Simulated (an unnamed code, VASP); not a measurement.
# Two plane-wave programs on Ca2C

The input POSCAR:

```
Ca2C
1.0
    0.0000000000      3.1285803947      3.1285803947
    3.1285803947      0.0000000000      3.1285803947
    3.1285803947      3.1285803947      0.0000000000
C Ca
1 2
Direct
    0.0000000000      0.0000000000      0.0000000000
    0.2500000000      0.2500000000      0.2500000000
    0.7500000000      0.7500000000      0.7500000000
```

INCAR.step1

```
ALGO = Normal
EDIFF = 1E-5
ENCUT = 520
GGA = PE
ISIF = 2
ISMEAR = 0
LASPH = True
LCHARG = False
LREAL = False
LWAVE = True
NBANDS = 19
NELM = 60
PREC = Accurate
SIGMA = 0.01
```

The input INCAR.step2:

```
ALGO = Normal
EDIFF = 1E-6
ENCUT = 520
GGA = PE
HFSCREEN = 0.2079
ISIF = 2
ISMEAR = 0
ISTART = 1
LASPH = True
LCHARG = False
LHFCALC = True
LREAL = False
LWAVE = False
NBANDS = 19
NELM = 60
PREC = Accurate
PRECFOCK = Normal
SIGMA = 0.01
```

The input KPOINTS:

```
k-points
0
Gamma
  4 4 4
```

Input for the unnamed code:

```yaml
crystal:
  lattice:
    - [0.0, 3.1285803947, 3.1285803947]
    - [3.1285803947, 0.0, 3.1285803947]
    - [3.1285803947, 3.1285803947, 0.0]
  atoms:
    - { symbol: C, position: [0.0, 0.0, 0.0] }
    - { symbol: Ca, position: [0.25, 0.25, 0.25] }
    - { symbol: Ca, position: [0.75, 0.75, 0.75] }
kpoints:
  mp_grid: { grid: [4, 4, 4] }
hamiltonian:
  xc: hse06
scf:
  occupations: { method: fixed }
  n_extra_bands: 0
output:
  forces: true
  stress: true
  eigenvalues: true
```

Alike in both runs: task single point; functional HSE06; k mesh 4 × 4 × 4; no spin polarisation.

```csv
,VASP,unnamed code
version,VASP 6.6.1,unnamed code
potentials or method,"VASP PAW PBE potentials, release 64 (C, Ca_sv)",plane waves
plane-wave cutoff (eV),520,420
occupations,"gaussian, width 0.01 eV",fixed
valence electrons in the cell,24,24
```

```csv
,VASP,unnamed code,unnamed code less VASP
gap on the k mesh at the Fermi level (eV),0.82,0.83,+0.007
pressure (GPa),0.6,0.3,-0.22
```

The unnamed code's warnings: stress exchange threshold loose, stress scf threshold loose.

The k mesh is coarse, so the values compare programs but aren't converged.

How long it took:

- unnamed code: 3.6 s of wall time on 4 threads (processor not recorded), started by `dft run input.yaml --threads 4 --pin off --max-ram 3686MiB --backend cpu --events-out ev --progress --plain --runs-dir out`.

Each time is that of a single run on a host shared with other jobs, which can slow it. A time includes anything else that the run computed. The unnamed code was a development build.
